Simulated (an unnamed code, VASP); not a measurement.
One calculation of H, two programs

Contents of INCAR:

```
PREC = Accurate
ENCUT = 500
EDIFF = 1E-6
ISMEAR = 0
SIGMA = 0.01
LREAL = False
LASPH = True
NELM = 120
ALGO = Normal
ISIF = 2
LWAVE = False
LCHARG = False
GGA = PS
NBANDS = 8
GGA_COMPAT = False
```

Contents of KPOINTS:

```
Automatic mesh
0
Gamma
  10 10 10
```

The input POSCAR:

```
H
1.0
   -1.7539625964      1.7539625964      2.1828982220
    1.7539625964     -1.7539625964      2.1828982220
    1.7539625964      1.7539625964     -2.1828982220
H
2
Direct
    0.9130381279      0.9130381279      0.0000000000
    0.0869618721      0.0869618721      0.0000000000
```

Input for the unnamed code:

```yaml
crystal:
  lattice:
    - [-1.75396259645, 1.75396259645, 2.18289822204]
    - [1.75396259645, -1.75396259645, 2.18289822204]
    - [1.75396259645, 1.75396259645, -2.18289822204]
  atoms:
    - { symbol: H, position: [0.913038127857, 0.913038127857, 0.0] }
    - { symbol: H, position: [0.086961872143, 0.086961872143, 0.0] }
kpoints:
  mp_grid: { grid: [10, 10, 10] }
scf:
  occupations: { method: fixed }
hamiltonian:
  xc: pbesol
  pseudopotentials: { kind: paw }
output:
  forces: true
  stress: true
  eigenvalues: true
  eigenstates:
    nscf_kmesh: { grid: [16, 16, 16] }
    de_dk: true
    e_range: [-9, 18.86042884089]
  optics:
    e_range: [0, 20]
    de: 0.2
    sigma: 0.15
    bands: { spectra_wanted_up_to: 20 }
    nscf_kmesh: { grid: [16, 16, 16] }
checkpoint:
  write: ck
  write_wavefunctions: false
```

Alike in both runs: task single point; functional PBEsol; k mesh 10 × 10 × 10; no spin polarisation.

|  | VASP | unnamed code |
| --- | --- | --- |
| version | VASP 6.6.1 | unnamed code |
| potentials or method | VASP PAW PBE potentials, release 64 (H) | PAW with the unnamed code's default frozen-core files, scalar-relativistic |
| plane-wave cutoff (eV) | 500 | 420 |
| occupations | gaussian, width 0.01 eV | fixed |
| valence electrons in the cell | 2 | 2 |

VASP gave:

```
gap on the k mesh at the Fermi level (eV) : 8.86
pressure (GPa)                            : -0.2
rms of the force components (eV/Å)        : 0.003
```

**Question.** What did the unnamed code give for the same quantities?

**Answer.** gap on the k mesh at the Fermi level (eV): 8.86; pressure (GPa): 0.0; rms of the force components (eV/Å): 0.000.

VASP's potentials were made for PBE, not for PBEsol. Atom by atom the forces differ by 0.004 eV/Å (rms over components).

How long it took:

- unnamed code: 11 s of wall time on 1 thread of an Arm Neoverse V1, started by `dft run input.yaml --threads 1 --pin off --max-ram 3072MiB --backend cpu --events-out ev --progress --plain --runs-dir out`.

Each time is that of a single run on a host shared with other jobs, which can slow it. A time includes anything else that the run computed. The unnamed code was a development build. These times show the scale of the cost.
